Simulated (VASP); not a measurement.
# Te2Mo (P6_3/mmc) in VASP: further runs

Te2Mo is run at these levels: LDA; tasks: elastic constants.

All numbers are computed with VASP 6.6.1; they aren't measurements. Logs are shortened: lines on timing, memory, paths and dates and some standing lists are left out, and cuts for length are marked.

## 1. The cell of the first run

It takes space group P6_3/mmc (No. 194, hexagonal). Conventional cell: a = 3.473 Å, b = 3.473 Å, c = 13.765 Å, α = 90.00°, β = 90.00°, γ = 120.00°. Within 3.6 Å of Te (site symmetry 3m) lie 3 Mo at 2.69 Å and 7 Te at 3.47 to 3.59 Å. Within 3.5 Å of Mo (site symmetry -6m2) lie 6 Te at 2.69 Å and 6 Mo at 3.47 Å.

## 2. Elastic constants, LDA

Input file INCAR:

```
SYSTEM = Te2Mo
PREC = Accurate
ENCUT = 600
EDIFF = 1E-8
ISMEAR = 0
SIGMA = 0.01
LREAL = .FALSE.
LASPH = .TRUE.
NELM = 60
ALGO = Normal
ISIF = 3
LWAVE = .FALSE.
LCHARG = .FALSE.
GGA = CA
NBANDS = 35
IBRION = 6
NFREE = 2
POTIM = 0.015
NSW = 1
```

Input file KPOINTS:

```
Automatic mesh
0
G
  6 6 2
  0 0 0
```

Input file POSCAR:

```
Te2Mo
1.0
    3.4731389094      0.0000000000      0.0000000000
   -1.7365694547      3.0078265264      0.0000000000
    0.0000000000      0.0000000000     13.7646300940
Te Mo
4 2
Direct
    0.3333333333      0.6666666667      0.6195202549
    0.6666666667      0.3333333333      0.1195202549
    0.3333333333      0.6666666667      0.8804797451
    0.6666666667      0.3333333333      0.3804797451
    0.3333333333      0.6666666667      0.2500000000
    0.6666666667      0.3333333333      0.7500000000
```

Potentials or basis: VASP PAW LDA potentials, release 64 (Te, Mo_sv).

On the command line:

```bash
$ cat potpaw_LDA.64/Te/POTCAR potpaw_LDA.64/Mo_sv/POTCAR > POTCAR
$ mpirun -np 1 vasp_std > vasp.out
```

OUTCAR:

```text
SYSTEM = Te2Mo
   PREC = Accurate
   ENCUT = 600
   EDIFF = 1E-8
   ISMEAR = 0
   LREAL = .FALSE.
   LASPH = .TRUE.
   NELM = 60
   ISIF = 3
   GGA = CA
   IBRION = 6
   NFREE = 2
   POTIM = 0.015
   NSW = 1

 ion  position               nearest neighbor table
   1  0.333  0.667  0.620-   6 2.69   6 2.69   6 2.69   3 3.59
   2  0.667  0.333  0.120-   5 2.69   5 2.69   5 2.69   4 3.59
   3  0.333  0.667  0.880-   6 2.69   6 2.69   6 2.69   1 3.59
   4  0.667  0.333  0.380-   5 2.69   5 2.69   5 2.69   2 3.59
   5  0.333  0.667  0.250-   2 2.69   4 2.69   2 2.69   4 2.69   2 2.69   4 2.69
   6  0.667  0.333  0.750-   1 2.69   3 2.69   1 2.69   3 2.69   1 2.69   3 2.69

  LATTYP: Found a hexagonal cell.
 ALAT       =     3.4731389094
 C/A-ratio  =     3.9631671675

  Lattice vectors:

 A1 = (   3.4731389094,   0.0000000000,   0.0000000000)
 A2 = (  -1.7365694547,   3.0078265264,   0.0000000000)
 A3 = (   0.0000000000,   0.0000000000,  13.7646300940)

Analysis of symmetry for initial positions (statically):
=====================================================================
 Subroutine PRICEL returns:
 Original cell was already a primitive cell.

 Routine SETGRP: Setting up the symmetry group for a
 hexagonal supercell.

 Subroutine GETGRP returns: Found 24 space group operations
 (whereof 12 operations were pure point group operations)
 out of a pool of 24 trial point group operations.

The static configuration has the point symmetry D_3d.
 The point group associated with its full space group is D_6h.

Analysis of symmetry for dynamics (positions and initial velocities):
=====================================================================
 Subroutine PRICEL returns:
 Original cell was already a primitive cell.

 Routine SETGRP: Setting up the symmetry group for a
 hexagonal supercell.

 Subroutine GETGRP returns: Found 24 space group operations
 (whereof 12 operations were pure point group operations)
 out of a pool of 24 trial point group operations.

The dynamic configuration has the point symmetry D_3d.
 The point group associated with its full space group is D_6h.

 Subroutine INISYM returns: Found 24 space group operations
 (whereof 12 operations are pure point group operations),
 and found     1 'primitive' translations

----------------------------------------------------------------------------------------

                                     Primitive cell

  volume of cell :     143.7936

  direct lattice vectors                    reciprocal lattice vectors
     3.473138909  0.000000000  0.000000000     0.287923986  0.166232991  0.000000000
    -1.736569455  3.007826526  0.000000000     0.000000000  0.332465982  0.000000000
     0.000000000  0.000000000 13.764630094     0.000000000  0.000000000  0.072649973

  length of vectors
     3.473138909  3.473138909 13.764630094     0.332465982  0.332465982  0.072649973

  position of ions in fractional coordinates (direct lattice)
     0.333333333  0.666666667  0.619520255
     0.666666667  0.333333333  0.119520255
     0.333333333  0.666666667  0.880479745
     0.666666667  0.333333333  0.380479745
     0.333333333  0.666666667  0.250000000
     0.666666667  0.333333333  0.750000000

  ion indices of the primitive-cell ions
   primitive index   ion index
                 1           1
                 2           2
[... 96 lines left out ...]
 finite differences with symmetry
 non-spin polarized calculation
 Gauss-broadening in eV      SIGMA  =   0.01
  energy-cutoff  :      600.00
  volume of cell :      143.79
 maximum number of plane-waves:      4824
 NGX is ok and might be reduce to    28
   NGX = 13   NGY = 13   NGZ = 55

--------------------------------------- Ionic step        1  -------------------------------------------

 number of electron      51.9999999 magnetization

 Free energy of the ion-electron system (eV)
  ---------------------------------------------------
  ext. energy  EPLUGINS =         0.00000000
  ---------------------------------------------------
  free energy    TOTEN  =       -41.26348299 eV

  energy without entropy =      -41.26348299  energy(sigma->0) =      -41.26348299

------------------------ aborting loop because EDIFF is reached ----------------------------------------

  FORCE on cell =-STRESS in cart. coord.  units (eV):
  Direction    XX          YY          ZZ          XY          YZ          ZX
  --------------------------------------------------------------------------------------
  -------------------------------------------------------------------------------------
  Total        0.2063971      0.2063971      0.3515787     -0.0000000      0.0000000     -0.0000000
  in kB        2.2997186      2.2997186      3.9173613     -0.0000000      0.0000000     -0.0000000
  external PRESSURE =       2.8389328 kB  Pullay stress =       0.0000000 kB
[... 101 lines left out ...]
  FREE ENERGIE OF THE ION-ELECTRON SYSTEM (eV)
  ---------------------------------------------------
  free  energy   TOTEN  =       -41.2418500653 eV

  energy  without entropy=      -41.2418500653  energy(sigma->0) =      -41.24185007

[... ionic steps 4 to 18 ...]

--------------------------------------- Ionic step       19  -------------------------------------------

 number of electron      51.9999999 magnetization

------------------------ aborting loop because EDIFF is reached ----------------------------------------
[... 75 lines left out ...]
--------------------------------------- Ionic step       21  -------------------------------------------

 number of electron      51.9999999 magnetization

 Free energy of the ion-electron system (eV)
  ---------------------------------------------------
  ext. energy  EPLUGINS =         0.00000000
  ---------------------------------------------------
  free energy    TOTEN  =       -41.26097249 eV

  energy without entropy =      -41.26097249  energy(sigma->0) =      -41.26097249

 E-fermi :   8.7805     XC(G=0): -10.8573

 val. band max:        8.5830288874   @ k =   0.0000   0.0000   0.0000
 cond. band min:       9.3385938289   @ k =   0.1667   0.1667   0.0000
 fundamental gap:      0.7555649415
 Fermi energy:         8.7804843330

 k-point     1 :       0.0000    0.0000    0.0000
  band No.  band energies     occupation
      1     -51.8749      2.00000
      2     -51.8748      2.00000
      3     -26.2673      2.00000
      4     -26.2671      2.00000
      5     -26.0940      2.00000
      6     -26.0940      2.00000
[... 554 lines left out ...]
  FREE ENERGIE OF THE ION-ELECTRON SYSTEM (eV)
  ---------------------------------------------------
  free  energy   TOTEN  =       -41.2609724851 eV

  energy  without entropy=      -41.2609724851  energy(sigma->0) =      -41.26097249

 INTERNAL STRAIN TENSORS FROM STRAINED CELLS
 ============================================

 INTERNAL STRAIN TENSOR FOR ION    1 for displacements in x,y,z  (eV/Angst):
          X           Y           Z          XY          YZ          ZX
  --------------------------------------------------------------------------------
  x    -0.00000     0.00000    -0.00000    -3.74907    -0.00000    11.19928
  y    -3.72830     3.74467    -0.00000     0.00003    11.26685    -0.00000
  z     9.40945     9.38820    24.48593     0.00097    -0.00482     0.00018

 INTERNAL STRAIN TENSORS FROM DISPLACED ATOMS
 ============================================

 INTERNAL STRAIN TENSOR FOR ION    1 for displacements in x,y,z  (eV/Angst):
          X           Y           Z          XY          YZ          ZX
  --------------------------------------------------------------------------------
  x     0.00000     0.00000     0.00000    -3.73625     0.00000    11.16249
  y    -3.73625     3.73625     0.00000     0.00000    11.16249     0.00000
  z     9.38237     9.38237    24.40344     0.00000    -0.00000     0.00000

 INTERNAL STRAIN TENSOR FOR ION    6 for displacements in x,y,z  (eV/Angst):
          X           Y           Z          XY          YZ          ZX
  --------------------------------------------------------------------------------
  x     0.00000     0.00000     0.00000     7.24665     0.00000     0.00000
  y     7.24665    -7.24665    -0.00000     0.00000     0.00000     0.00000
  z    -0.00000     0.00000     0.00000     0.00000     0.00000    -0.00000

 Eigenvectors and eigenvalues of the dynamical matrix
 ----------------------------------------------------

   1 f  =    8.922978 THz    56.064724 2PiTHz  297.638507 cm-1    36.902455 meV
             X         Y         Z           dx          dy          dz
     -0.000000  2.005218  8.527467     0.000000   -0.000000   -0.260571
      1.736569  1.002609  1.645152     0.000000   -0.000000    0.260571
     -0.000000  2.005218 12.119478     0.000000   -0.000000   -0.260571
      1.736569  1.002609  5.237163     0.000000   -0.000000    0.260571
     -0.000000  2.005218  3.441158     0.000000   -0.000000   -0.603494
      1.736569  1.002609 10.323473    -0.000000    0.000000    0.603494
[... 145 lines left out ...]
  18 f/i=    0.000224 THz     0.001408 2PiTHz    0.007476 cm-1     0.000927 meV
             X         Y         Z           dx          dy          dz
     -0.000000  2.005218  8.527467    -0.392030    0.167331    0.000000
      1.736569  1.002609  1.645152    -0.392030    0.167331    0.000000
     -0.000000  2.005218 12.119478    -0.392030    0.167331    0.000000
      1.736569  1.002609  5.237163    -0.392030    0.167331    0.000000
     -0.000000  2.005218  3.441158    -0.339957    0.145104    0.000000
      1.736569  1.002609 10.323473    -0.339957    0.145104    0.000000

--------------------------------------------------------------------------------------------------------

 ELASTIC MODULI CONTR FROM IONIC RELAXATION (kBar)
 Direction    XX          YY          ZZ          XY          YZ          ZX
 --------------------------------------------------------------------------------
 XX        -342.8435   -177.5553   -676.7756     -0.0000     -0.0000      0.0000
 YY        -177.5553   -342.8435   -676.7756     -0.0000      0.0000      0.0000
 ZZ        -676.7756   -676.7756  -1760.2856     -0.0000     -0.0000      0.0000
 XY          -0.0000     -0.0000     -0.0000    -82.6441      0.0000     -0.0000
 YZ          -0.0000     -0.0000     -0.0000      0.0000   -800.8522      0.0000
 ZX           0.0000      0.0000      0.0000     -0.0000      0.0000   -800.8521
 --------------------------------------------------------------------------------

 TOTAL ELASTIC MODULI (kBar)
 Direction    XX          YY          ZZ          XY          YZ          ZX
 --------------------------------------------------------------------------------
 XX        1413.5412    346.8741    147.8414     -0.0000     -0.0000      0.0000
 YY         346.8741   1413.5412    147.8414     -0.0000      0.0000      0.0000
 ZZ         147.8414    147.8414    517.0852     -0.0000     -0.0000      0.0000
 XY          -0.0000     -0.0000     -0.0000    533.3336      0.0000     -0.0000
 YZ          -0.0000     -0.0000     -0.0000      0.0000    264.7235      0.0000
 ZX           0.0000      0.0000      0.0000     -0.0000      0.0000    264.7236
 --------------------------------------------------------------------------------
```

It took 54 min on 1 thread of Oxide Virtual Turin-like, shared host; peak memory 0.47 GiB.

What came out:

```yaml
Voigt_bulk_modulus: 52 GPa
Highest_phonon_frequency_at_Γ_LO-TO_splitting_left_out: 298 cm⁻¹
```

Phonon frequencies in cm⁻¹ (negative: imaginary):
| q point | frequencies |
| --- | --- |
| (0.000, 0.000, 0.000) | 0 0 0 29 29 38 119 119 122 122 176 179 240 240 240 240 291 298 |

Elastic tensor in Voigt notation (GPa, in the Cartesian axes of the cell as first typed):
```
142  35  15   0   0   0
 35 142  15   0   0   0
 15  15  52   0   0   0
  0   0   0  26   0   0
  0   0   0   0  26   0
  0   0   0   0   0  53
```

Clamped-ion elastic tensor (GPa):
```
176  53  83   0   0   0
 53 176  83   0   0   0
 83  83 228   0   0   0
  0   0   0 107   0   0
  0   0   0   0 107   0
  0   0   0   0   0  62
```

On the elastic constants: the cell is under a pressure of 0.28 GPa, the mean of the first three numbers on OUTCAR's first "in kB" line. By convention, VASP's IBRION = 6 tables give the curvature of the energy in logarithmic strain, while the moduli and stability follow from the slopes of stress against strain. In a stressed cell the two differ by the pressure in the nine constants of the upper-left block (C11, C12, …, C33). So 0.28 GPa was added to those nine, and the others, such as C44, are unchanged. That makes C11 142 GPa in place of 141, and the Voigt bulk modulus 52 GPa in place of 51. The table in the OUTCAR excerpt is as VASP printed it.

Caveat: spin-orbit coupling is left out, which moves the levels of the heavy elements.

## 3. Elastic constants, LDA

This run uses another cell than the first one, of 23.01 Å³/atom.

Input file INCAR:

```
PREC     = Accurate       # precision mode
ENCUT    = 600            # plane-wave cutoff, eV
EDIFF    = 1E-8           # SCF threshold, eV
ISMEAR   = 0              # smearing method
SIGMA    = 0.01           # smearing width, eV
LREAL    = False          # projectors in reciprocal space
LASPH    = True           # aspherical terms in the spheres
NELM     = 100            # most SCF steps
ALGO     = Normal         # electronic algorithm
ISIF     = 3              # what is computed and relaxed
LWAVE    = False          # write WAVECAR
LCHARG   = False          # write CHGCAR
GGA      = CA             # functional
NBANDS   = 35             # bands
IBRION   = 6              # ionic algorithm
NFREE    = 2            
POTIM    = 0.015          # step
NSW      = 1              # ionic steps
```

Input file KPOINTS:

```
Automatic mesh
0
Gamma
  6 6 2
```

Input file POSCAR:

```
Te2Mo
1.0
    3.4453149764      0.0000000000      0.0000000000
   -1.7226574882      2.9837302936      0.0000000000
    0.0000000000      0.0000000000     13.4321180384
Te Mo
4 2
Direct
    0.3333333333      0.6666666667      0.6159933178
    0.6666666667      0.3333333333      0.1159933178
    0.3333333333      0.6666666667      0.8840066822
    0.6666666667      0.3333333333      0.3840066822
    0.3333333333      0.6666666667      0.2500000000
    0.6666666667      0.3333333333      0.7500000000
```

Potentials or basis: VASP PAW LDA potentials, release 64 (Te, Mo_sv).

On the command line:

```bash
$ cat potpaw_LDA.64/Te/POTCAR potpaw_LDA.64/Mo_sv/POTCAR > POTCAR
$ mpirun -np 1 vasp_std > vasp.out
```

OUTCAR:

```text
PREC = Accurate
   ENCUT = 600
   EDIFF = 1E-8
   ISMEAR = 0
   LREAL = False
   LASPH = True
   NELM = 100
   ISIF = 3
   GGA = CA
   IBRION = 6
   NFREE = 2
   POTIM = 0.015
   NSW = 1

 ion  position               nearest neighbor table
   1  0.333  0.667  0.616-   6 2.68   6 2.68   6 2.68   3 3.60
   2  0.667  0.333  0.116-   5 2.68   5 2.68   5 2.68   4 3.60
   3  0.333  0.667  0.884-   6 2.68   6 2.68   6 2.68   1 3.60
[... 1161 lines left out ...]
     -0.000000  1.989154  8.274095     0.000000   -0.000000   -0.426286
      1.722657  0.994577  1.558036     0.000000   -0.000000   -0.426286
     -0.000000  1.989154 11.874082     0.000000   -0.000000   -0.426286
      1.722657  0.994577  5.158023     0.000000   -0.000000   -0.426286
     -0.000000  1.989154  3.358030     0.000000   -0.000000   -0.369540
      1.722657  0.994577 10.074089     0.000000   -0.000000   -0.369540

--------------------------------------------------------------------------------------------------------

 ELASTIC MODULI CONTR FROM IONIC RELAXATION (kBar)
 Direction    XX          YY          ZZ          XY          YZ          ZX
 --------------------------------------------------------------------------------
 XX        -353.6026   -167.2343   -654.1881      0.0000      0.0000      0.0000
 YY        -167.2343   -353.6026   -654.1881     -0.0000      0.0000     -0.0000
 ZZ        -654.1881   -654.1881  -1643.3627     -0.0000      0.0000     -0.0000
 XY           0.0000     -0.0000     -0.0000    -93.1842      0.0000     -0.0000
 YZ           0.0000      0.0000      0.0000      0.0000   -786.0398      0.0000
 ZX           0.0000     -0.0000     -0.0000      0.0000      0.0000   -786.0394
 --------------------------------------------------------------------------------

 TOTAL ELASTIC MODULI (kBar)
 Direction    XX          YY          ZZ          XY          YZ          ZX
 --------------------------------------------------------------------------------
 XX        1556.0822    392.0747    247.7400      0.0000     -0.0000      0.0000
 YY         392.0747   1556.0822    247.7400     -0.0000      0.0000     -0.0000
 ZZ         247.7400    247.7400    877.4941     -0.0000      0.0000     -0.0000
 XY           0.0000     -0.0000     -0.0000    582.0038      0.0000     -0.0000
 YZ           0.0000      0.0000      0.0000      0.0000    389.2059      0.0000
 ZX           0.0000     -0.0000     -0.0000      0.0000      0.0000    389.2063
 --------------------------------------------------------------------------------
```

OSZICAR:

```text
N       E                     dE             d eps       ncg     rms          rms(c)
DAV:   1     0.464203026484E+03    0.46420E+03   -0.28802E+04  1092   0.151E+03
DAV:   2    -0.159080243145E+02   -0.48011E+03   -0.46534E+03  1148   0.358E+02
DAV:   3    -0.419417527778E+02   -0.26034E+02   -0.25396E+02  1186   0.719E+01
[... 300 lines left out ...]
DAV:   7    -0.412257946803E+02    0.42580E-06   -0.64081E-06  1142   0.150E-02    0.815E-03
DAV:   8    -0.412257945986E+02    0.81749E-07   -0.76567E-07  1146   0.539E-03    0.533E-03
DAV:   9    -0.412257945724E+02    0.26185E-07   -0.16507E-07  1138   0.240E-03    0.276E-03
DAV:  10    -0.412257945555E+02    0.16961E-07   -0.46462E-08  1005   0.118E-03    0.460E-04
DAV:  11    -0.412257945552E+02    0.25921E-09   -0.87659E-09   583   0.479E-04
  21 F= -.41225795E+02 E0= -.41225795E+02  d E =-.631396E-80
```

It took 41 min on 1 thread of Oxide Virtual Turin-like, shared host; peak memory 0.45 GiB.

What came out:

```yaml
Voigt_bulk_modulus: 66 GPa
Highest_phonon_frequency_at_Γ_LO-TO_splitting_left_out: 301 cm⁻¹
```

Phonon frequencies in cm⁻¹ (negative: imaginary):
| q point | frequencies |
| --- | --- |
| (0.000, 0.000, 0.000) | 0 0 0 35 35 52 120 120 124 124 177 184 242 242 242 242 293 301 |

Elastic tensor in Voigt notation (GPa, in the Cartesian axes of the cell as first typed):
```
158  42  27   0   0   0
 42 158  27   0   0   0
 27  27  90   0   0   0
  0   0   0  39   0   0
  0   0   0   0  39   0
  0   0   0   0   0  58
```

Clamped-ion elastic tensor (GPa):
```
193  58  92   0   0   0
 58 193  92   0   0   0
 92  92 254   0   0   0
  0   0   0 118   0   0
  0   0   0   0 118   0
  0   0   0   0   0  68
```

On the elastic constants: here the cell is under a pressure of 2.3 GPa, so 2.3 GPa was added to the nine constants of the upper-left block (C11, C12, …, C33). That makes C11 158 GPa in place of 156, and the Voigt bulk modulus 66 GPa in place of 64. The table in the OUTCAR excerpt is as VASP printed it.

Caveat: the cell is under stress, which shifts elastic constants; spin-orbit coupling is left out, which moves the levels of the heavy elements.
